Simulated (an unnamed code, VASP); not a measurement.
**K in VASP and in the unnamed code**

Contents of INCAR:

```
PREC = Accurate ; ENCUT = 520
EDIFF = 1E-7 ; ISMEAR = 0
SIGMA = 0.15 ; LREAL = False
LASPH = True ; NELM = 80
ALGO = Fast ; ISIF = 2
LWAVE = False ; LCHARG = False
GGA = PS ; NBANDS = 16
```

Contents of KPOINTS:

```
Automatic mesh
0
Gamma
  12 12 6
```

POSCAR

```
K
1.0
    4.6671481000      0.0000000000      0.0000000000
   -2.3335740500      4.0418688178      0.0000000000
    0.0000000000      0.0000000000      7.8299713200
K
2
Direct
    0.3333333333      0.6666666667      0.2500000000
    0.6666666667      0.3333333333      0.7500000000
```

Input for the unnamed code:

```yaml
crystal:
  lattice:
    - [4.6671481, 0.0, 0.0]
    - [-2.33357405, 4.0418688178, 0.0]
    - [0.0, 0.0, 7.82997132]
  atoms:
    - { symbol: K, position: [0.3333333333, 0.6666666667, 0.25] }
    - { symbol: K, position: [0.6666666667, 0.3333333333, 0.75] }
basis:
  ecutwfc: 420
kpoints:
  mp_grid: { grid: [12, 12, 6] }
hamiltonian:
  xc: pbesol
scf:
  occupations: { method: gaussian, width: 0.15 }
output:
  forces: true
  stress: true
  eigenvalues: true
```

Change from the starting cell: strain -0.0200 x Voigt [1, 1, 0, 0, 0, 0], atoms carried along.

Alike in both runs: task single point; functional PBEsol; k mesh 12 × 12 × 6; occupations gaussian, width 0.15 eV; no spin polarisation.

```csv
,VASP,unnamed code
version,VASP 6.6.1,unnamed code
potentials or method,"VASP PAW PBE potentials, release 64 (K_sv)","scalar-relativistic, plane waves, PAW"
plane-wave cutoff (eV),520,420
valence electrons in the cell,18,18
```

|  | VASP | unnamed code | unnamed code less VASP |
| --- | --- | --- | --- |
| gap on the k mesh at the Fermi level (eV) | none | none | - |
| pressure (GPa) | -0.1 | -0.1 | +0.01 |
| traceless stress, the component that is largest in VASP (GPa) | -0.10 | -0.10 | +0.001 |

VASP's potentials were made for PBE, not for PBEsol. A gap of «none» marks a metal or a gap that the smearing closes.

Time and hardware:

- unnamed code: 7.9 s of wall time on 1 thread (processor not recorded), started by `dft run input.yaml --threads 1 --pin off --max-ram 1228MiB --backend cpu --events-out ev --progress --plain --runs-dir out`.

Each time is that of a single run on a host shared with other jobs, which can slow it. A time includes anything else that the run computed. The unnamed code was a development build. These times show the scale of the cost.
